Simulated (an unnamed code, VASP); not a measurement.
# One calculation of P, two programs

Contents of INCAR:

```
ALGO = Normal ; EDIFF = 1E-6
EDIFFG = -0.01 ; ENCUT = 600
GGA = PE ; IBRION = 2
ISIF = 3 ; ISMEAR = 0
LASPH = T ; LCHARG = F
LREAL = F ; LWAVE = F
NELM = 60 ; NSW = 100
PREC = Accurate ; SIGMA = 0.1
```

The input KPOINTS:

```
k-points
0
Gamma
  21 21 21
```

The input POSCAR:

```
P
1.0
    1.7455241837      1.0077788574      3.1312182243
   -1.7455241837      1.0077788574      3.1312182243
    0.0000000000     -2.0155577147      3.1312182243
P
2
Direct
    0.7266753100      0.7266753100      0.7266753100
    0.2733246900      0.2733246900      0.2733246900
```

Input for the unnamed code:

```yaml
crystal:
  lattice:
    - [1.7455241837, 1.0077788574, 3.1312182243]
    - [-1.7455241837, 1.0077788574, 3.1312182243]
    - [0.0, -2.0155577147, 3.1312182243]
  atoms:
    - { symbol: P, position: [0.72667531, 0.72667531, 0.72667531] }
    - { symbol: P, position: [0.27332469, 0.27332469, 0.27332469] }
basis:
  ecutwfc: 420
kpoints:
  mp_grid: { grid: [21, 21, 21] }
hamiltonian:
  xc: pbe
scf:
  occupations: { method: gaussian, width: 0.1 }
output:
  forces: true
  stress: true
  eigenvalues: true
relax:
  adjacent_minimum: "off"
  f_tol: 0.01
  max_steps: 80
  cell: { stress_tol: 0.05 }
```

Alike in both runs: task relaxation of cell and atoms; functional PBE; k mesh 21 × 21 × 21; occupations gaussian, width 0.1 eV; no spin polarisation.

|  | VASP | unnamed code |
| --- | --- | --- |
| version | VASP 6.6.1 | unnamed code |
| potentials or method | VASP PAW PBE potentials, release 64 (P) | scalar-relativistic, plane waves, PAW |
| plane-wave cutoff (eV) | 600 | 420 |
| valence electrons in the cell | 10 | 10 |

```csv
,VASP,unnamed code,unnamed code less VASP
"gap on the k mesh at the Fermi level, each at its own relaxed structure (eV)",none,none,-
relaxed volume (Å³/atom),16.14,16.10,-0.041
relaxed length of the cell vector where the two differ most in proportion (Å),3.679,3.667,-0.0114
```

A gap of «none» marks a metal or a gap that the smearing closes.
